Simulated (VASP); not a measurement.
# ZnS (F-43m) in VASP: single point with PBE

Aim: the single point of ZnS with PBE.

Program: VASP 6.6.1. These are calculated values, not measurements. Logs are shortened: lines on timing, memory, paths and dates and some standing lists are left out, and cuts for length are marked.

## 1. The cell of the first run

It takes space group F-43m (No. 216, cubic). The conventional cell has a = 5.444 Å, b = 5.444 Å, c = 5.444 Å, α = 90.00°, β = 90.00°, γ = 90.00°. Within 3.1 Å of Zn (site symmetry -43m) lie 4 S at 2.36 Å. S (site symmetry -43m) has 4 Zn at 2.36 Å within 3.1 Å.

## 2. Single point, PBE

INCAR reads:

```
PREC = Accurate ; ENCUT = 500
EDIFF = 1E-6 ; ISMEAR = 0
SIGMA = 0.02 ; LREAL = False
LASPH = True ; NELM = 120
ALGO = Normal ; ISIF = 2
LWAVE = False ; LCHARG = False
GGA = PE ; NBANDS = 16
GGA_COMPAT = False
```

KPOINTS reads:

```
regular mesh
0
Gamma
  10 10 10
```

POSCAR reads:

```
ZnS
1.0
    0.0000000000      2.7218243600      2.7218243600
    2.7218243600      0.0000000000      2.7218243600
    2.7218243600      2.7218243600      0.0000000000
Zn S
1 1
Direct
    0.0000000000      0.0000000000      0.0000000000
    0.2500000000      0.2500000000      0.2500000000
```

Potentials or basis: VASP PAW PBE potentials, release 64 (Zn, S).

Run with:

```bash
$ cat potpaw_PBE.64/Zn/POTCAR potpaw_PBE.64/S/POTCAR > POTCAR
$ mpirun -np 1 vasp_std > vasp.out
```

OUTCAR:

```text
PREC = Accurate
   ENCUT = 500
   EDIFF = 1E-6
   ISMEAR = 0
   LREAL = False
   LASPH = True
   NELM = 120
   ISIF = 2
   GGA = PE

 ion  position               nearest neighbor table
   1  0.000  0.000  0.000-   2 2.36   2 2.36   2 2.36   2 2.36
   2  0.250  0.250  0.250-   1 2.36   1 2.36   1 2.36   1 2.36

  LATTYP: Found a face centered cubic cell.
 ALAT       =     5.4436487200

  Lattice vectors:

 A1 = (   0.0000000000,   2.7218243600,   2.7218243600)
 A2 = (   2.7218243600,   0.0000000000,   2.7218243600)
 A3 = (   2.7218243600,   2.7218243600,   0.0000000000)

Analysis of symmetry for initial positions (statically):
=====================================================================
 Subroutine PRICEL returns:
 Original cell was already a primitive cell.

 Routine SETGRP: Setting up the symmetry group for a
 face centered cubic supercell.

 Subroutine GETGRP returns: Found 24 space group operations
 (whereof 24 operations were pure point group operations)
 out of a pool of 48 trial point group operations.

The static configuration has the point symmetry T_d .

Analysis of symmetry for dynamics (positions and initial velocities):
=====================================================================
 Subroutine PRICEL returns:
 Original cell was already a primitive cell.

 Routine SETGRP: Setting up the symmetry group for a
 face centered cubic supercell.

 Subroutine GETGRP returns: Found 24 space group operations
 (whereof 24 operations were pure point group operations)
 out of a pool of 48 trial point group operations.

The dynamic configuration has the point symmetry T_d .

 Subroutine INISYM returns: Found 24 space group operations
 (whereof 24 operations are pure point group operations),
 and found     1 'primitive' translations

----------------------------------------------------------------------------------------

                                     Primitive cell

  volume of cell :      40.3283

  direct lattice vectors                    reciprocal lattice vectors
     0.000000000  2.721824360  2.721824360    -0.183700318  0.183700318  0.183700318
     2.721824360  0.000000000  2.721824360     0.183700318 -0.183700318  0.183700318
     2.721824360  2.721824360  0.000000000     0.183700318  0.183700318 -0.183700318

  length of vectors
     3.849240924  3.849240924  3.849240924     0.318178284  0.318178284  0.318178284

  position of ions in fractional coordinates (direct lattice)
     0.000000000  0.000000000  0.000000000
     0.250000000  0.250000000  0.250000000

  ion indices of the primitive-cell ions
   primitive index   ion index
                 1           1
                 2           2

----------------------------------------------------------------------------------------

 KPOINTS: regular mesh

Automatic generation of k-mesh.
 Grid dimensions read from file:
 generate k-points for:   10   10   10

 Generating k-lattice:

  Cartesian coordinates                     Fractional coordinates (reciprocal lattice)
    -0.018370032  0.018370032  0.018370032     0.100000000  0.000000000  0.000000000
     0.018370032 -0.018370032  0.018370032     0.000000000  0.100000000  0.000000000
     0.018370032  0.018370032 -0.018370032     0.000000000  0.000000000  0.100000000

  Length of vectors
     0.031817828  0.031817828  0.031817828

  Shift w.r.t. Gamma in fractional coordinates (k-lattice)
     0.000000000  0.000000000  0.000000000

 Subroutine IBZKPT returns following result:
 ===========================================

 Found     47 irreducible k-points:

 Following reciprocal coordinates:
            Coordinates               Weight
  0.000000  0.000000  0.000000      1.000000
  0.100000  0.000000  0.000000      8.000000
  0.200000  0.000000  0.000000      8.000000
  0.300000  0.000000  0.000000      8.000000
  0.400000  0.000000  0.000000      8.000000
  0.500000  0.000000  0.000000      4.000000
[... 16 lines left out ...]
  0.300000  0.300000  0.000000      6.000000
  0.400000  0.300000  0.000000     24.000000
 [... further k-points ...]
   k-points           NKPTS =     47   k-points in BZ     NKDIM =     47   number of bands    NBANDS=     16
   number of dos      NEDOS =    301   number of ions     NIONS =      2
   total plane-waves  NPLWV =  21952
   dimension x,y,z NGX =    28 NGY =   28 NGZ =   28
   dimension x,y,z NGXF=    56 NGYF=   56 NGZF=   56
   ions per type =               1   1
   NGX,Y,Z   is equivalent  to a cutoff of  12.09, 12.09, 12.09 a.u.
   NGXF,Y,Z  is equivalent  to a cutoff of  24.19, 24.19, 24.19 a.u.
 SYSTEM =  unknown system
   PREC   = accura    normal or accurate (medium, high low for compatibility)
   ISTART =      0    job   : 0-new  1-cont  2-samecut
   ICHARG =      2    charge: 1-file 2-atom 10-const
   ISPIN  =      1    spin polarized calculation?
   LNONCOLLINEAR =      F non collinear calculations
   LSORBIT =      F    spin-orbit coupling
   LASPH  =      T    aspherical Exc in radial PAW
   ENCUT  =  500.0 eV  36.75 Ry    6.06 a.u.   7.02  7.02  7.02*2*pi/ulx,y,z
   NELM   =    120;   NELMIN=  2; NELMDL= -5     # of ELM steps
   EDIFF  = 0.1E-05   stopping-criterion for ELM
   LREAL  =      F    real-space projection
   EDIFFG = 0.1E-04   stopping-criterion for IOM
   NSW    =      0    number of steps for IOM
   IBRION =     -1    ionic relax: 0-MD 1-quasi-New 2-CG
   NFREE  =      0    steps in history (QN), initial steepest desc. (CG)
   ISIF   =      2    stress and relaxation
   ISYM   =      2    0-nonsym 1-usesym 2-fastsym
   POTIM  = 0.5000    time-step for ionic-motion
   TEBEG  =    0.0;   TEEND  =   0.0 temperature during run
   PSTRESS=    0.0 pullay stress
   NELECT =      18.0000    total number of electrons
   NUPDOWN=      -1.0000    fix difference up-down
   EMIN   =  10.00;   EMAX   =-10.00  energy-range for DOS
   EFERMI =   0.00;   METHOD = LEGACY
   ISMEAR =     0;   SIGMA  =   0.02  broadening in eV -4-tet -1-fermi 0-gaus
   EFERMI_NEDOS =   21; number of points for ismear=-14 and -15
   IALGO  =     38    algorithm
   IMIX   =      4    mixing-type and parameters
     AMIX     =   0.40;   BMIX     =  1.00
     AMIX_MAG =   1.60;   BMIX_MAG =  1.00
  volume/ion in A,a.u.               =      20.16       136.07
  Fermi-wavevector in a.u.,A,eV,Ry     =   1.251110  2.364255 21.296883  1.565277
  Thomas-Fermi vector in A             =   2.385073
   LORBIT       =      0    0 simple, 1 ext, 2 COOP (PROOUT), +10 PAW based schemes
   GGA     = PE    functional components
   LHFCALC =     F    Hartree Fock is set to
   AEXX    =    0.0000 exact exchange contribution
   IVDW    =     0    specifies the selected vdW correction
   LEPSILON=     F    determine dielectric tensor
   LRPA    =     F    only Hartree local field effects (RPA)
 non-spin polarized calculation
 Gauss-broadening in eV      SIGMA  =   0.02
  energy-cutoff  :      500.00
  volume of cell :       40.33
 maximum number of plane-waves:      1034
   NGX = 13   NGY = 13   NGZ = 13

 number of electron      17.9999988 magnetization

 Free energy of the ion-electron system (eV)
  ---------------------------------------------------
  ext. energy  EPLUGINS =         0.00000000
  ---------------------------------------------------
  free energy    TOTEN  =        -6.85235263 eV

  energy without entropy =       -6.85235263  energy(sigma->0) =       -6.85235263

 E-fermi :   2.0472     XC(G=0):  -9.5275

 val. band max:        1.9051216001   @ k =   0.0000   0.0000   0.0000
 cond. band min:       3.9233130825   @ k =   0.0000   0.0000   0.0000
 fundamental gap:      2.0181914824
 Fermi energy:         2.0472158820

 k-point     1 :       0.0000    0.0000    0.0000
  band No.  band energies     occupation
      1     -11.0849      2.00000
      2      -4.3497      2.00000
      3      -4.3497      2.00000
      4      -4.3497      2.00000
      5      -3.8772      2.00000
      6      -3.8772      2.00000
[... 8 lines left out ...]
     15      13.6419      0.00000
     16      13.6526      0.00000

 k-point     2 :       0.1000    0.0000    0.0000
  band No.  band energies     occupation
      1     -11.0122      2.00000
      2      -4.3486      2.00000
      3      -4.3366      2.00000
      4      -4.3366      2.00000
      5      -3.8784      2.00000
      6      -3.8784      2.00000
[... 8 lines left out ...]
     15      13.2071      0.00000
     16      14.2392      0.00000

 k-point     3 :       0.2000    0.0000    0.0000
  band No.  band energies     occupation
      1     -10.8119      2.00000
      2      -4.3278      2.00000
      3      -4.3040      2.00000
      4      -4.3040      2.00000
      5      -3.8784      2.00000
      6      -3.8784      2.00000
[... 8 lines left out ...]
     15      12.7949      0.00000
     16      14.3588      0.00000

 k-point     4 :       0.3000    0.0000    0.0000
  band No.  band energies     occupation
      1     -10.5407      2.00000
      2      -4.2692      2.00000
      3      -4.2692      2.00000
      4      -4.2369      2.00000
      5      -3.8705      2.00000
      6      -3.8705      2.00000
[... 8 lines left out ...]
     15      13.1508      0.00000
     16      13.8044      0.00000
[... 324 lines left out ...]
 k-point    22 :      -0.2000    0.2000    0.0000
  band No.  band energies     occupation
      1     -10.4489      2.00000
      2      -4.2498      2.00000
      3      -4.2463      2.00000
      4      -4.2226      2.00000
      5      -3.8972      2.00000
      6      -3.8414      2.00000
[... 8 lines left out ...]
     15      14.6980      0.00000
     16      16.3745      0.00000

 k-point    23 :       0.3000    0.3000    0.0000
  band No.  band energies     occupation
      1     -10.3585      2.00000
      2      -4.3856      2.00000
      3      -4.1585      2.00000
      4      -4.1585      2.00000
      5      -3.9044      2.00000
      6      -3.8308      2.00000
[... 8 lines left out ...]
     15      14.7071      0.00000
     16      18.3951      0.00000

 k-point    24 :       0.4000    0.3000    0.0000
  band No.  band energies     occupation
      1     -10.1662      2.00000
      2      -4.3505      2.00000
      3      -4.1160      2.00000
      4      -4.1063      2.00000
      5      -3.8506      2.00000
      6      -3.8235      2.00000
[... 8 lines left out ...]
     15      15.2344      0.00000
     16      17.6069      0.00000

 [... further k-points ...]

------------------------ aborting loop because EDIFF is reached ----------------------------------------

  FORCE on cell =-STRESS in cart. coord.  units (eV):
  Direction    XX          YY          ZZ          XY          YZ          ZX
  --------------------------------------------------------------------------------------
  -------------------------------------------------------------------------------------
  Total        0.0348607      0.0348607      0.0348607     -0.0000000      0.0000000     -0.0000000
  in kB        1.3849581      1.3849581      1.3849581     -0.0000000      0.0000000     -0.0000000
  external PRESSURE =       1.3849581 kB  Pullay stress =       0.0000000 kB

 VOLUME and BASIS-vectors are now :
 -----------------------------------------------------------------------------
  energy-cutoff  :      500.00
  volume of cell :       40.33
      direct lattice vectors                 reciprocal lattice vectors
     0.000000000  2.721824360  2.721824360    -0.183700318  0.183700318  0.183700318
     2.721824360  0.000000000  2.721824360     0.183700318 -0.183700318  0.183700318
     2.721824360  2.721824360  0.000000000     0.183700318  0.183700318 -0.183700318

 POSITION                                       TOTAL-FORCE (eV/Angst)
 -----------------------------------------------------------------------------------
      0.00000      0.00000      0.00000         0.000000     -0.000000      0.000000
      1.36091      1.36091      1.36091        -0.000000      0.000000     -0.000000
 -----------------------------------------------------------------------------------
    total drift:                                0.000000      0.000000      0.000000

  FREE ENERGIE OF THE ION-ELECTRON SYSTEM (eV)
  ---------------------------------------------------
  free  energy   TOTEN  =        -6.8523526340 eV

  energy  without entropy=       -6.8523526340  energy(sigma->0) =       -6.85235263
```

Wall time 18 s (1 thread of Intel Xeon 8481C, shared host); peak memory 0.17 GiB.

What came out:

```yaml
Free_energy: -6.8524 eV
Pressure: 0.1 GPa
Band_gap_on_the_k_mesh: 2.02 eV
```
